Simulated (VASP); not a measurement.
Here is a VASP 6.6.1 calculation.

File POSCAR:

```
Lu
1.0
    3.5045785072      0.0000000029      0.0000000000
   -1.7522892561      3.0350540154      0.0000000000
    0.0000000000      0.0000000000      5.4519051043
Lu
2
Direct
    0.3333333333      0.6666666667      0.2500000000
    0.6666666667      0.3333333333      0.7500000000
```

INCAR.step1

```
SYSTEM = Lu
ALGO = Normal
EDIFF = 1E-4
ENCUT = 520
GGA = PE
ISMEAR = 0
LASPH = .TRUE.
LCHARG = .FALSE.
LREAL = .FALSE.
LWAVE = .TRUE.
NBANDS = 32
NELM = 100
PREC = Accurate
SIGMA = 0.1
```

Contents of INCAR.step2:

```
SYSTEM = Lu
ALGO = Normal
EDIFF = 1E-6
ENCUT = 520
ISIF = 2
ISMEAR = 0
ISTART = 1
LASPH = .TRUE.
LCHARG = .FALSE.
LMIXTAU = .TRUE.
LREAL = .FALSE.
LWAVE = .FALSE.
METAGGA = R2SCAN
NBANDS = 32
NELM = 100
PREC = Accurate
SIGMA = 0.1
```

File KPOINTS:

```
k-points
0
G
  15 15 8
  0 0 0
```

Potentials or basis: VASP PAW PBE potentials, release 64 (Lu).

The run is started by

```sh
$ cat potpaw_PBE.64/Lu/POTCAR > POTCAR
$ cp INCAR.step1 INCAR
$ mpirun -np 1 vasp_std > vasp.out
$ cp INCAR.step2 INCAR
$ mpirun -np 1 vasp_std > vasp.out
```

Predict the pressure.

0.4 GPa.

What does it give for the band gap on the k mesh?

Zero (bands 25 and 26 overlap by 2.03 eV).

Stress tensor (GPa, compression positive):
```
0.32 0.00 0.00
0.00 0.32 0.00
0.00 0.00 0.43
```

Caveat: the PAW data sets were made with another functional, which shifts forces and pressure a little; spin-orbit coupling is left out, which moves the levels of the heavy elements.

The r2SCAN single point behind this (2 atoms in its input) took 25 min (wall time) on one MPI rank of AMD EPYC 7R43 (Zen 3). The host was shared with other jobs.
